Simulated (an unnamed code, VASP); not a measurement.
## FeBi in VASP and in the unnamed code

INCAR

```
PREC = Accurate
ENCUT = 690
EDIFF = 1E-6
ISMEAR = 0
SIGMA = 0.05
LREAL = False
LASPH = True
NELM = 200
ALGO = Normal
ISIF = 2
LWAVE = False
LCHARG = False
ISPIN = 2
MAGMOM = 2.96 0
LORBIT = 11
LMAXMIX = 4
GGA = PE
NBANDS = 26
GGA_COMPAT = False
```

File KPOINTS:

```
regular mesh
0
Gamma
  10 10 10
```

Contents of POSCAR:

```
FeBi
1.0
    0.0000000000      2.8315892879      2.8315892879
    2.8315892879      0.0000000000      2.8315892879
    2.8315892879      2.8315892879      0.0000000000
Fe Bi
1 1
Direct
    0.5000000000      0.5000000000      0.5000000000
    0.0000000000      0.0000000000      0.0000000000
```

Input for the unnamed code:

```yaml
crystal:
  lattice:
    - [0.0, 2.8315892879, 2.8315892879]
    - [2.8315892879, 0.0, 2.8315892879]
    - [2.8315892879, 2.8315892879, 0.0]
  atoms:
    - { symbol: Fe, position: [0.5, 0.5, 0.5], spin: 2.96 }
    - { symbol: Bi, position: [0.0, 0.0, 0.0] }
basis:
  ecutwfc: 420
  ecutrho_ratio: 4
kpoints:
  mp_grid: { grid: [10, 10, 10] }
hamiltonian:
  xc: pbe
scf:
  occupations: { method: gaussian, width: 0.05 }
output:
  forces: true
  stress: true
  eigenvalues: true
  populations: true
  write_density: true
  write_potential: true
  elf: true
  volumetric_format: npy
magnetization:
  spin_polarized: true
```

Alike in both runs: task single point; functional PBE; k mesh 10 × 10 × 10; occupations gaussian, width 0.05 eV; collinear spin.

|  | VASP | unnamed code |
| --- | --- | --- |
| version | VASP 6.6.1 | unnamed code |
| potentials or method | VASP PAW PBE potentials, release 64 (Fe_sv, Bi_d) | scalar-relativistic, plane waves, PAW |
| plane-wave cutoff (eV) | 690 | 420 |
| valence electrons in the cell | 31 | 31 |

The unnamed code gave:

| Quantity | Value |
| --- | --- |
| gap on the k mesh at the Fermi level (eV) | none |
| pressure (GPa) | -2.2 |
| net moment per atom (μB) | 1.33 |
| size of the moment on the site where the two differ most (μB) | 2.74 |

Q: What did VASP give for the same quantities?

A: gap on the k mesh at the Fermi level (eV): none; pressure (GPa): -2.7; net moment per atom (μB): 1.37; size of the moment on the site where the two differ most (μB): 2.59.

Site moments also hang on the region over which each program counts them. A gap of «none» marks a metal or a gap that the smearing closes. With one functional, cell and mesh, what is left measures potentials, basis and numerics.

Neither program's run includes spin-orbit coupling.

How long it took:

- unnamed code: 123 s of wall time on 2 threads of an Arm Neoverse V1, started by `dft run input.yaml --threads 2 --pin off --max-ram 2662MiB --backend cpu --events-out ev --progress --plain --runs-dir out`.

Each time is that of a single run on a host shared with other jobs, which can slow it. A run may also have computed things that aren't shown. The unnamed code was a development build. These times show the scale of the cost.
